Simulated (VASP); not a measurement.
Set up this calculation in VASP 6.6.1, as the native input.

| Item | Value |
| --- | --- |
| Task | single point |
| Functional | PBE |
| Potentials or basis | VASP PAW PBE potentials, release 64 (B, H, As) |
| Cutoff | 520 eV |
| k mesh | 6 × 6 × 6 |
| Occupations | gaussian, width 0.1 eV |
| Spin | no spin polarisation |
| Dipole correction | no |
| Further INCAR settings | ALGO = Normal; EDIFF = 1e-06; NBANDS = 14 |

The structure of B2AsH2 lies in POSCAR:

```
B2AsH2
1.0
    0.0000000000      2.7742074112      4.9687208742
    1.5826844576      0.0000000000      4.9687208742
    1.5826844576      2.7742074112      0.0000000000
B H As
2 2 1
Direct
    0.7500000000      0.7500000000      0.7500000000
    0.2500000000      0.2500000000      0.2500000000
    0.2940674569      0.2940674569      0.7059325431
    0.7059325431      0.7059325431      0.2940674569
    0.0000000000      0.0000000000      0.0000000000
```

The cell was generated, and may not be a known phase.

These files were run (other wordings do the same):

INCAR

```
PREC = Accurate
ENCUT = 520
EDIFF = 1E-6
ISMEAR = 0
SIGMA = 0.1
LREAL = False
LASPH = True
NELM = 100
ALGO = Normal
ISIF = 2
LWAVE = False
LCHARG = True
GGA = PE
LELF = True
LVHAR = True
NBANDS = 14
```

KPOINTS

```
Automatic mesh
0
Gamma
  6 6 6
```

Potentials or basis: VASP PAW PBE potentials, release 64 (B, H, As).

Launch:

```console
$ cat potpaw_PBE.64/B/POTCAR potpaw_PBE.64/H/POTCAR potpaw_PBE.64/As/POTCAR > POTCAR
$ mpirun -np 1 vasp_std > vasp.out
```

Results of the run:

```yaml
Pressure: -0.2 GPa
Largest_force: 0.012 eV/Å
Band_gap_on_the_k_mesh: zero (an odd number of electrons rules out a gap without spin polarisation)
```

Caveat: the k points lie up to 0.40 Å⁻¹ apart, too coarse for converged energies and pressures of a metal; an odd number of electrons without spin polarisation forces a metal; a magnetic or distorted state may lie lower.

Run time: 65 s on 1 thread of Intel Xeon 8259CL, with other jobs on the host, peak memory 0.2 GiB.
